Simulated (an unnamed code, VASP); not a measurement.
# B3O2 in VASP and in the unnamed code

Contents of INCAR:

```
  PREC = Accurate
  ENCUT = 1340
  EDIFF = 1E-7
  ISMEAR = 0
  SIGMA = 0.1
  LREAL = F
  LASPH = T
  NELM = 120
  ALGO = Normal
  ISIF = 3
  LWAVE = F
  LCHARG = F
  GGA = PE
  IBRION = 2
  NSW = 90
  EDIFFG = -0.04
  GGA_COMPAT = F
  NELMIN = 4
```

The input KPOINTS:

```
Automatic mesh
0
Gamma
  6 6 6
```

File POSCAR:

```
B3O2
1.0
    2.9322697490     -2.2662892013      0.0000000000
    2.9322697490      2.2662892013      0.0000000000
   -2.5571960563      0.0000000000      3.6817187275
B O
3 2
Direct
    0.5272828200      0.1320829176      0.0731912571
    0.1320829176      0.5272828200      0.0731912571
    0.6172611134      0.6172611134      0.6685233755
    0.7502424812      0.2534652701      0.4336693391
    0.2534652701      0.7502424812      0.4336693391
```

Input for the unnamed code:

```yaml
crystal:
  lattice:
    - [2.932269749, -2.2662892013, 0.0]
    - [2.932269749, 2.2662892013, 0.0]
    - [-2.5571960563, 0.0, 3.6817187275]
  atoms:
    - { symbol: B, position: [0.52728282, 0.1320829176, 0.0731912571] }
    - { symbol: B, position: [0.1320829176, 0.52728282, 0.0731912571] }
    - { symbol: B, position: [0.6172611134, 0.6172611134, 0.6685233755] }
    - { symbol: O, position: [0.7502424812, 0.2534652701, 0.4336693391] }
    - { symbol: O, position: [0.2534652701, 0.7502424812, 0.4336693391] }
basis:
  ecutwfc: 420
kpoints:
  mp_grid: { grid: [6, 6, 6] }
hamiltonian:
  xc: pbe
scf:
  occupations: { method: gaussian, width: 0.1 }
  lower_state_search: "off"
output:
  forces: true
  stress: true
  eigenvalues: true
relax:
  adjacent_minimum: "off"
  f_tol: 0.04
  max_steps: 70
  cell: { stress_tol: 0.4 }
```

Alike in both runs: task relaxation of cell and atoms; functional PBE; k mesh 6 × 6 × 6; occupations gaussian, width 0.1 eV; no spin polarisation.

```csv
,VASP,unnamed code
version,VASP 6.6.1,unnamed code
potentials or method,"VASP PAW PBE potentials, release 64 (B_h, O_h)","scalar-relativistic, plane waves, PAW"
plane-wave cutoff (eV),1340,420
valence electrons in the cell,21,21
```

```tsv
	VASP	unnamed code	unnamed code less VASP
gap on the k mesh at the Fermi level, each at its own relaxed structure (eV)	none	none	-
relaxed volume (Å³/atom)	9.74	9.75	+0.012
relaxed length of the cell vector where the two differ most in proportion (Å)	4.503	4.617	+0.1139
```

A gap of «none» marks a metal or a gap that the smearing closes.

Cost of the runs:

|  | VASP | unnamed code |
| --- | --- | --- |
| wall time | not given | 16 s |
| run on | 1 core | 1 thread |
| processor | Intel Xeon 6975P-C (Granite Rapids) | Intel Xeon 6975P-C (Granite Rapids) |
| launch command | `mpirun -np 1 vasp_std > vasp.out` | `dft run input.yaml --threads 1 --pin off --max-ram 2560MiB --backend cpu --events-out ev --progress --plain --runs-dir out` |

Each run was timed once on a host shared with other jobs, which can slow it. The unnamed code's time covers its whole relaxation, of 6 steps. The unnamed code was a development build.
